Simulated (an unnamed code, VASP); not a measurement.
## One calculation of TiSi16, two programs

```
CELL_PARAMETERS angstrom
0.00000 5.43000 5.43000
5.43000 0.00000 5.43000
5.43000 5.43000 0.00000
ATOMIC_POSITIONS crystal
Si 0.00127 0.99592 0.00211
Si 0.12167 0.12887 0.12177
Si 0.98790 0.00396 0.50423
Si 0.12103 0.12857 0.62920
Si 0.00121 0.50174 0.00234
Si 0.12476 0.62528 0.12588
Si 0.00121 0.50154 0.49653
Si 0.12143 0.62139 0.62950
Si 0.50393 0.00423 0.98817
Si 0.62833 0.12885 0.12137
Si 0.50395 0.00391 0.50402
Si 0.62489 0.12482 0.62507
Si 0.49539 0.50173 0.00224
Si 0.62828 0.62197 0.12212
Si 0.50388 0.48789 0.50446
Si 0.62822 0.62110 0.62937
Ti 0.37482 0.87508 0.37554
```

Alike in both runs: functional PBE; k mesh 2 × 2 × 2; occupations fermi-dirac, width 0.05 eV; no spin polarisation.

The unnamed code relaxed the structure, and its values are those at the end. VASP's run is a single point on that final structure, the one shown.

```csv
,VASP,unnamed code
version,VASP 6.6.1,unnamed code
potentials or method,"VASP PAW PBE potentials, release 64 (Si, Ti_sv)","scalar-relativistic, plane waves, PAW"
plane-wave cutoff (eV),520,420
valence electrons in the cell,76,76
```

```tsv
	VASP	unnamed code	unnamed code less VASP
rms of the force components (eV/Å)	0.009	0.010	+0.0009
```

With one functional, cell and mesh, what is left measures potentials, basis and numerics.

The k mesh is coarse, so the values compare programs but aren't converged.

Cost of the runs:

- unnamed code: 32 s of wall time on 1 thread of an Arm Neoverse V1, started by `dft run input.yaml --threads 1 --pin off --max-ram 3072MiB --backend cpu --events-out ev --progress --plain --runs-dir out`.

Each run was timed once on a shared host, so it is rough. The unnamed code's time covers its whole relaxation, of 4 steps. The unnamed code was a development build. These times show the scale of the cost.
